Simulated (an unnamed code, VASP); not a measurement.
# One calculation of Zr3Si, two programs

Contents of INCAR:

```
PREC = Accurate
ENCUT = 600
EDIFF = 1E-7
ISMEAR = 0
SIGMA = 0.1
LREAL = False
LASPH = True
NELM = 100
ALGO = Fast
ISIF = 3
LWAVE = False
LCHARG = False
GGA = PS
IBRION = 2
NSW = 80
EDIFFG = -0.01
```

File KPOINTS:

```
regular mesh
0
Gamma
  6 6 8
```

Contents of POSCAR:

```
Zr3Si
1.0
    6.0318446561      0.0000000000      0.0000000000
   -3.0159223280      5.2237307038      0.0000000000
    0.0000000000      0.0000000000      4.8861472280
Zr Si
6 2
Direct
    0.3454959989      0.1727479995      0.7500000000
    0.8272520005      0.1727479995      0.7500000000
    0.8272520005      0.6545040011      0.7500000000
    0.6545040011      0.8272520005      0.2500000000
    0.1727479995      0.8272520005      0.2500000000
    0.1727479995      0.3454959989      0.2500000000
    0.3333333333      0.6666666667      0.7500000000
    0.6666666667      0.3333333333      0.2500000000
```

Input for the unnamed code:

```yaml
crystal:
  lattice:
    - [6.0318446561, 0.0, 0.0]
    - [-3.015922328, 5.2237307038, 0.0]
    - [0.0, 0.0, 4.886147228]
  atoms:
    - { symbol: Zr, position: [0.3454959989, 0.1727479995, 0.75] }
    - { symbol: Zr, position: [0.8272520005, 0.1727479995, 0.75] }
    - { symbol: Zr, position: [0.8272520005, 0.6545040011, 0.75] }
    - { symbol: Zr, position: [0.6545040011, 0.8272520005, 0.25] }
    - { symbol: Zr, position: [0.1727479995, 0.8272520005, 0.25] }
    - { symbol: Zr, position: [0.1727479995, 0.3454959989, 0.25] }
    - { symbol: Si, position: [0.3333333333, 0.6666666667, 0.75] }
    - { symbol: Si, position: [0.6666666667, 0.3333333333, 0.25] }
basis:
  ecutwfc: 420
kpoints:
  mp_grid: { grid: [6, 6, 8] }
hamiltonian:
  xc: pbesol
scf:
  occupations: { method: gaussian, width: 0.1 }
output:
  forces: true
  stress: true
  eigenvalues: true
relax:
  adjacent_minimum: "off"
  f_tol: 0.01
  max_steps: 60
  cell: { stress_tol: 0.1 }
```

Alike in both runs: task relaxation of cell and atoms; functional PBEsol; k mesh 6 × 6 × 8; occupations gaussian, width 0.1 eV; no spin polarisation.

```csv
,VASP,unnamed code
version,VASP 6.6.1,unnamed code
potentials or method,"VASP PAW PBE potentials, release 64 (Zr_sv, Si)","scalar-relativistic, plane waves, PAW"
plane-wave cutoff (eV),600,420
valence electrons in the cell,80,80
```

The unnamed code gave:

| Property | Result |
| --- | --- |
| gap on the k mesh at the Fermi level, each at its own relaxed structure (eV) | none |
| relaxed volume (Å³/atom) | 19.25 |
| relaxed length of the cell vector where the two differ most in proportion (Å) | 4.913 |

Question: Which values does VASP return?

Answer: gap on the k mesh at the Fermi level, each at its own relaxed structure (eV): none; relaxed volume (Å³/atom): 19.27; relaxed length of the cell vector where the two differ most in proportion (Å): 4.916.

VASP's potentials were made for PBE, not for PBEsol. A gap of «none» marks a metal or a gap that the smearing closes.

Cost of the runs:

- unnamed code: 31 s of wall time on 2 threads of an Intel Xeon Platinum 8488C (Sapphire Rapids), started by `dft run input.yaml --threads 2 --pin off --max-ram 5120MiB --backend cpu --events-out ev --progress --plain --runs-dir out`.

Each time is that of a single run on a host shared with other jobs, which can slow it. The unnamed code's time covers its whole relaxation, of 5 steps. The unnamed code was a development build.
